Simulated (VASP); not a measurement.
# Al2SiF2 in VASP: further runs

The runs below take Al2SiF2 through single point, with PBE.

Everything below comes from runs of VASP 6.6.1. Logs are shortened: lines on timing, memory, paths and dates and some standing lists are left out, and cuts for length are marked.

## 1. The cell of the first run

Symmetry: I4/mmm, No. 139, tetragonal system. The conventional cell has a = 3.278 Å, b = 3.278 Å, c = 11.829 Å, α = 90.00°, β = 90.00°, γ = 90.00°. Al (site symmetry 4mm) has 4 F at 2.17 Å and 4 Si at 2.78 Å within 2.9 Å. Within 3.7 Å of Si (site symmetry 4/mmm) lie 8 Al at 2.78 Å and 4 Si at 3.28 Å and 8 F at 3.38 Å. F (site symmetry -4m2) has 4 Al at 2.17 Å and 4 F at 2.32 Å within 2.9 Å.

The cell was built from a structure type or drawn by symmetry, and may not be a known phase.

## 2. Single point, PBE

Contents of INCAR:

```
PREC     = Accurate       # precision mode
ENCUT    = 600            # plane-wave cutoff, eV
EDIFF    = 1E-6           # SCF threshold, eV
ISMEAR   = 0              # smearing method
SIGMA    = 0.15           # smearing width, eV
LREAL    = F              # projectors in reciprocal space
LASPH    = T              # aspherical terms in the spheres
NELM     = 120            # most SCF steps
ALGO     = Normal         # electronic algorithm
ISIF     = 2              # what is computed and relaxed
LWAVE    = F              # write WAVECAR
LCHARG   = T              # write CHGCAR
GGA      = PE             # functional
LELF     = T              # ELF
LVHAR    = T            
NBANDS   = 20             # bands
GGA_COMPAT= F
```

Contents of KPOINTS:

```
Automatic mesh
0
Gamma
  4 4 4
```

Contents of POSCAR:

```
Al2SiF2
1.0
   -1.6391856206      1.6391856206      5.9146465920
    1.6391856206     -1.6391856206      5.9146465920
    1.6391856206      1.6391856206     -5.9146465920
Al Si F
2 1 2
Direct
    0.6295124737      0.6295124737      0.0000000000
    0.3704875263      0.3704875263      0.0000000000
    0.0000000000      0.0000000000      0.0000000000
    0.7500000000      0.2500000000      0.5000000000
    0.2500000000      0.7500000000      0.5000000000
```

Potentials or basis: VASP PAW PBE potentials, release 64 (Al, Si, F).

The run is started by

```bash
> cat potpaw_PBE.64/Al/POTCAR potpaw_PBE.64/Si/POTCAR potpaw_PBE.64/F/POTCAR > POTCAR
> mpirun -np 1 vasp_std > vasp.out
```

OUTCAR:

```text
PREC = Accurate
   ENCUT = 600
   EDIFF = 1E-6
   ISMEAR = 0
   LREAL = F
   LASPH = T
   NELM = 120
   ISIF = 2
   GGA = PE

 ion  position               nearest neighbor table
   1  0.630  0.630  0.000-   5 2.17   4 2.17   4 2.17   5 2.17   3 2.78   3 2.78   3 2.78   3 2.78
                             2 3.06
   2  0.370  0.370  0.000-   4 2.17   5 2.17   5 2.17   4 2.17   3 2.78   3 2.78   3 2.78   3 2.78
                             1 3.06
   3  0.000  0.000  0.000-   1 2.78   1 2.78   1 2.78   2 2.78   1 2.78   2 2.78   2 2.78   2 2.78

   4  0.750  0.250  0.500-   2 2.17   1 2.17   2 2.17   1 2.17
   5  0.250  0.750  0.500-   2 2.17   1 2.17   2 2.17   1 2.17

  LATTYP: Found a body centered tetragonal cell.
 ALAT       =     3.2783712412
 C/A-ratio  =     3.6082835999

  Lattice vectors:

 A1 = (  -1.6391856206,   1.6391856206,   5.9146465920)
 A2 = (   1.6391856206,  -1.6391856206,   5.9146465920)
 A3 = (   1.6391856206,   1.6391856206,  -5.9146465920)

Analysis of symmetry for initial positions (statically):
=====================================================================
 Subroutine PRICEL returns:
 Original cell was already a primitive cell.

 Routine SETGRP: Setting up the symmetry group for a
 body centered tetragonal supercell.

 Subroutine GETGRP returns: Found 16 space group operations
 (whereof 16 operations were pure point group operations)
 out of a pool of 16 trial point group operations.

The static configuration has the point symmetry D_4h.

Analysis of symmetry for dynamics (positions and initial velocities):
=====================================================================
 Subroutine PRICEL returns:
 Original cell was already a primitive cell.

 Routine SETGRP: Setting up the symmetry group for a
 body centered tetragonal supercell.

 Subroutine GETGRP returns: Found 16 space group operations
 (whereof 16 operations were pure point group operations)
 out of a pool of 16 trial point group operations.

The dynamic configuration has the point symmetry D_4h.

 Subroutine INISYM returns: Found 16 space group operations
 (whereof 16 operations are pure point group operations),
 and found     1 'primitive' translations

----------------------------------------------------------------------------------------

                                     Primitive cell

  volume of cell :      63.5690

  direct lattice vectors                    reciprocal lattice vectors
    -1.639185621  1.639185621  5.914646592     0.000000000  0.305029518  0.084535905
     1.639185621 -1.639185621  5.914646592     0.305029518  0.000000000  0.084535905
     1.639185621  1.639185621 -5.914646592     0.305029518  0.305029518  0.000000000

  length of vectors
     6.352708344  6.352708344  6.352708344     0.316526975  0.316526975  0.431376881

  position of ions in fractional coordinates (direct lattice)
     0.629512474  0.629512474  0.000000000
     0.370487526  0.370487526  0.000000000
     0.000000000  0.000000000  0.000000000
     0.750000000  0.250000000  0.500000000
     0.250000000  0.750000000  0.500000000

  ion indices of the primitive-cell ions
   primitive index   ion index
                 1           1
                 2           2
                 3           3
                 4           4
                 5           5

----------------------------------------------------------------------------------------

 KPOINTS: Automatic mesh

Automatic generation of k-mesh.
 Grid dimensions read from file:
 generate k-points for:    4    4    4

 Generating k-lattice:

  Cartesian coordinates                     Fractional coordinates (reciprocal lattice)
     0.000000000  0.076257380  0.021133976     0.250000000  0.000000000 -0.000000000
     0.076257380  0.000000000  0.021133976     0.000000000  0.250000000 -0.000000000
     0.076257380  0.076257380  0.000000000     0.000000000  0.000000000  0.250000000

  Length of vectors
     0.079131744  0.079131744  0.107844220

  Shift w.r.t. Gamma in fractional coordinates (k-lattice)
     0.000000000  0.000000000  0.000000000

 Subroutine IBZKPT returns following result:
 ===========================================

 Found     13 irreducible k-points:

 Following reciprocal coordinates:
            Coordinates               Weight
  0.000000  0.000000  0.000000      1.000000
  0.250000  0.000000  0.000000      8.000000
  0.500000  0.000000  0.000000      4.000000
  0.250000  0.250000  0.000000      8.000000
  0.500000  0.250000 -0.000000     16.000000
 -0.250000  0.250000  0.000000      4.000000
  0.500000  0.500000  0.000000      2.000000
  0.250000  0.250000  0.250000      2.000000
 -0.250000  0.250000  0.250000      4.000000
  0.500000  0.500000  0.250000      4.000000
 -0.250000  0.500000  0.250000      8.000000
 -0.250000 -0.250000  0.250000      2.000000
  0.500000  0.500000  0.500000      1.000000
   k-points           NKPTS =     13   k-points in BZ     NKDIM =     13   number of bands    NBANDS=     20
   number of dos      NEDOS =    301   number of ions     NIONS =      5
   total plane-waves  NPLWV = 157464
   dimension x,y,z NGX =    54 NGY =   54 NGZ =   54
   dimension x,y,z NGXF=   108 NGYF=  108 NGZF=  108
   ions per type =               2   1   2
   NGX,Y,Z   is equivalent  to a cutoff of  14.13, 14.13, 14.13 a.u.
   NGXF,Y,Z  is equivalent  to a cutoff of  28.26, 28.26, 28.26 a.u.
 SYSTEM =  unknown system
   PREC   = accura    normal or accurate (medium, high low for compatibility)
   ISTART =      0    job   : 0-new  1-cont  2-samecut
   ICHARG =      2    charge: 1-file 2-atom 10-const
   ISPIN  =      1    spin polarized calculation?
   LNONCOLLINEAR =      F non collinear calculations
   LSORBIT =      F    spin-orbit coupling
   LASPH  =      T    aspherical Exc in radial PAW
   ENCUT  =  600.0 eV  44.10 Ry    6.64 a.u.  12.69 12.69 12.69*2*pi/ulx,y,z
   NELM   =    120;   NELMIN=  2; NELMDL= -5     # of ELM steps
   EDIFF  = 0.1E-05   stopping-criterion for ELM
   LREAL  =      F    real-space projection
   EDIFFG = 0.1E-04   stopping-criterion for IOM
   NSW    =      0    number of steps for IOM
   IBRION =     -1    ionic relax: 0-MD 1-quasi-New 2-CG
   NFREE  =      0    steps in history (QN), initial steepest desc. (CG)
   ISIF   =      2    stress and relaxation
   ISYM   =      2    0-nonsym 1-usesym 2-fastsym
   POTIM  = 0.5000    time-step for ionic-motion
   TEBEG  =    0.0;   TEEND  =   0.0 temperature during run
   PSTRESS=    0.0 pullay stress
   NELECT =      24.0000    total number of electrons
   NUPDOWN=      -1.0000    fix difference up-down
   EMIN   =  10.00;   EMAX   =-10.00  energy-range for DOS
   EFERMI =   0.00;   METHOD = LEGACY
   ISMEAR =     0;   SIGMA  =   0.15  broadening in eV -4-tet -1-fermi 0-gaus
   EFERMI_NEDOS =   21; number of points for ismear=-14 and -15
   IALGO  =     38    algorithm
   IMIX   =      4    mixing-type and parameters
     AMIX     =   0.40;   BMIX     =  1.00
     AMIX_MAG =   1.60;   BMIX_MAG =  1.00
  volume/ion in A,a.u.               =      12.71        85.80
  Fermi-wavevector in a.u.,A,eV,Ry     =   1.183215  2.235952 19.048116  1.399997
  Thomas-Fermi vector in A             =   2.319454
   LORBIT       =      0    0 simple, 1 ext, 2 COOP (PROOUT), +10 PAW based schemes
   GGA     = PE    functional components
   LHFCALC =     F    Hartree Fock is set to
   AEXX    =    0.0000 exact exchange contribution
   IVDW    =     0    specifies the selected vdW correction
   LEPSILON=     F    determine dielectric tensor
   LRPA    =     F    only Hartree local field effects (RPA)
 non-spin polarized calculation
 Gauss-broadening in eV      SIGMA  =   0.15
  energy-cutoff  :      600.00
  volume of cell :       63.57
 maximum number of plane-waves:      2147
 NGX is ok and might be reduce to    54
   NGX = 25   NGY = 25   NGZ = 25

 number of electron      24.0000003 magnetization

 Free energy of the ion-electron system (eV)
  ---------------------------------------------------
  ext. energy  EPLUGINS =         0.00000000
  ---------------------------------------------------
  free energy    TOTEN  =       -23.01405376 eV

  energy without entropy =      -22.99969680  energy(sigma->0) =      -23.00687528

 E-fermi :   8.1772     XC(G=0): -10.5889

 val. band max:        7.7983786181   @ k =   0.0000   0.0000   0.0000
 cond. band min:       8.2716139477   @ k =   0.5000   0.2500  -0.0000
 fundamental gap:      0.4732353296
 Fermi energy:         8.1772147579

 k-point     1 :       0.0000    0.0000    0.0000
  band No.  band energies     occupation
      1     -19.2618      2.00000
      2     -17.2880      2.00000
      3      -3.0273      2.00000
      4      -2.5919      2.00000
      5      -1.0974      2.00000
      6      -1.0974      2.00000
[... 12 lines left out ...]
     19      15.9101      0.00000
     20      16.0780      0.00000

 k-point     2 :       0.2500    0.0000    0.0000
  band No.  band energies     occupation
      1     -18.9804      2.00000
      2     -17.5807      2.00000
      3      -2.6330      2.00000
      4      -1.6439      2.00000
      5      -0.9799      2.00000
      6      -0.6821      2.00000
[... 12 lines left out ...]
     19      15.6920      0.00000
     20      16.8846      0.00000

 k-point     3 :       0.5000    0.0000    0.0000
  band No.  band energies     occupation
      1     -18.2869      2.00000
      2     -18.2869      2.00000
      3      -1.2622      2.00000
      4      -1.1948      2.00000
      5      -0.5902      2.00000
      6      -0.3082      2.00000
[... 12 lines left out ...]
     19      15.0761      0.00000
     20      15.9257      0.00000

 k-point     4 :       0.2500    0.2500    0.0000
  band No.  band energies     occupation
      1     -18.7556      2.00000
      2     -17.7574      2.00000
      3      -2.3630      2.00000
      4      -1.9098      2.00000
      5      -0.8378      2.00000
      6      -0.0777      2.00000
[... 176 lines left out ...]
 k-point    12 :      -0.2500   -0.2500    0.2500
  band No.  band energies     occupation
      1     -19.2614      2.00000
      2     -17.2880      2.00000
      3      -3.6728      2.00000
      4      -1.5317      2.00000
      5      -1.0987      2.00000
      6      -1.0987      2.00000
[... 12 lines left out ...]
     19      14.7561      0.00000
     20      16.5193      0.00000

 k-point    13 :       0.5000    0.5000    0.5000
  band No.  band energies     occupation
      1     -19.2609      2.00000
      2     -17.2880      2.00000
      3      -3.9562      2.00000
      4      -1.1001      2.00000
      5      -1.1001      2.00000
      6      -0.5947      2.00000
[... 12 lines left out ...]
     19      14.3733      0.00000
     20      16.0861      0.00000

------------------------ aborting loop because EDIFF is reached ----------------------------------------

  FORCE on cell =-STRESS in cart. coord.  units (eV):
  Direction    XX          YY          ZZ          XY          YZ          ZX
  --------------------------------------------------------------------------------------
  -------------------------------------------------------------------------------------
  Total       -0.0253010     -0.0253010      0.0243264      0.0000000     -0.0000000      0.0000000
  in kB       -0.6376799     -0.6376799      0.6131167      0.0000000     -0.0000000      0.0000000
  external PRESSURE =      -0.2207477 kB  Pullay stress =       0.0000000 kB

 VOLUME and BASIS-vectors are now :
 -----------------------------------------------------------------------------
  energy-cutoff  :      600.00
  volume of cell :       63.57
      direct lattice vectors                 reciprocal lattice vectors
    -1.639185621  1.639185621  5.914646592     0.000000000  0.305029518  0.084535905
     1.639185621 -1.639185621  5.914646592     0.305029518  0.000000000  0.084535905
     1.639185621  1.639185621 -5.914646592     0.305029518  0.305029518  0.000000000

 POSITION                                       TOTAL-FORCE (eV/Angst)
 -----------------------------------------------------------------------------------
      0.00000      0.00000      7.44669         0.000000      0.000000      0.022928
      0.00000      0.00000      4.38261        -0.000000     -0.000000     -0.022928
      0.00000      0.00000      0.00000        -0.000000     -0.000000      0.000000
      0.00000      1.63919      2.95732        -0.000000     -0.000000     -0.000000
      1.63919      0.00000      2.95732        -0.000000     -0.000000     -0.000000
 -----------------------------------------------------------------------------------
    total drift:                               -0.000000      0.000000      0.000000

  FREE ENERGIE OF THE ION-ELECTRON SYSTEM (eV)
  ---------------------------------------------------
  free  energy   TOTEN  =       -23.0140537570 eV

  energy  without entropy=      -22.9996967981  energy(sigma->0) =      -23.00687528
```

It took 74 s on 1 thread of Intel Xeon Platinum 8259CL at 2.50GHz (Skylake/Cascade Lake), shared host; peak memory 0.36 GiB.

Results:

- Free energy: -23.0141 eV
- Pressure: 0.0 GPa
- Largest force: 0.023 eV/Å
- Band gap on the k mesh: zero (bands 12 and 13 overlap by 2.07 eV)

Forces on the atoms (eV/Å):
```
Al   0.000  0.000  0.023
Al   0.000  0.000 -0.023
Si   0.000  0.000  0.000
F    0.000  0.000  0.000
F    0.000  0.000  0.000
```

Stress tensor (GPa, compression positive):
```
-0.06  0.00  0.00
 0.00 -0.06  0.00
 0.00  0.00  0.06
```

Caveat: the k points lie up to 0.50 Å⁻¹ apart, too coarse for converged energies and pressures of a metal.

(Part 1 of 2 ends here.)
